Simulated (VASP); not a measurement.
Write the native input for VASP 6.6.1 that does the following.

```
Task                   : single point
Functional             : LDA
Potentials or basis    : VASP PAW LDA potentials, release 64 (Cd, F)
Cutoff                 : 520 eV
k mesh                 : 12 × 12 × 1
Occupations            : fermi-dirac, width 0.02 eV
Spin                   : no spin polarisation
Dipole correction      : yes
Further INCAR settings : ALGO = Normal; EDIFF = 1e-07; NBANDS = 20
```

The structure of CdF2 lies in POSCAR:

```
CdF2
1.0
    3.4405001824      0.0000000000      0.0000000000
   -1.7202500912      2.9795605597      0.0000000000
    0.0000000000      0.0000000000     28.2548392816
Cd F
1 2
Direct
    0.0000000000      0.0000000000      0.3185295061
    0.3333333333      0.6666666667      0.3529365482
    0.6666666667      0.3333333333      0.2841224640
```

These files were run (other wordings do the same):

INCAR

```
PREC     = Accurate       # precision mode
ENCUT    = 520            # plane-wave cutoff, eV
EDIFF    = 1E-7           # SCF threshold, eV
ISMEAR   = -1             # smearing method
SIGMA    = 0.02           # smearing width, eV
LREAL    = False          # projectors in reciprocal space
LASPH    = True           # aspherical terms in the spheres
NELM     = 60             # most SCF steps
ALGO     = Normal         # electronic algorithm
ISIF     = 2              # what is computed and relaxed
LWAVE    = False          # write WAVECAR
LCHARG   = False          # write CHGCAR
LDIPOL   = True         
IDIPOL   = 3            
DIPOL    = 0.5 0.5 0.319
NBANDS   = 20             # bands
```

KPOINTS

```
regular mesh
0
Gamma
  12 12 1
```

Potentials or basis: VASP PAW LDA potentials, release 64 (Cd, F).

The run is started by

```sh
$ cat potpaw_LDA.64/Cd/POTCAR potpaw_LDA.64/F/POTCAR > POTCAR
$ mpirun -np 1 vasp_std > vasp.out
```

It gave:

```
Largest force          : 0.113 eV/Å
Band gap on the k mesh : 3.79 eV
```

It took 4 min on 1 thread of Oxide Virtual Turin-like Processor, on a shared host, peak memory 0.33 GiB.
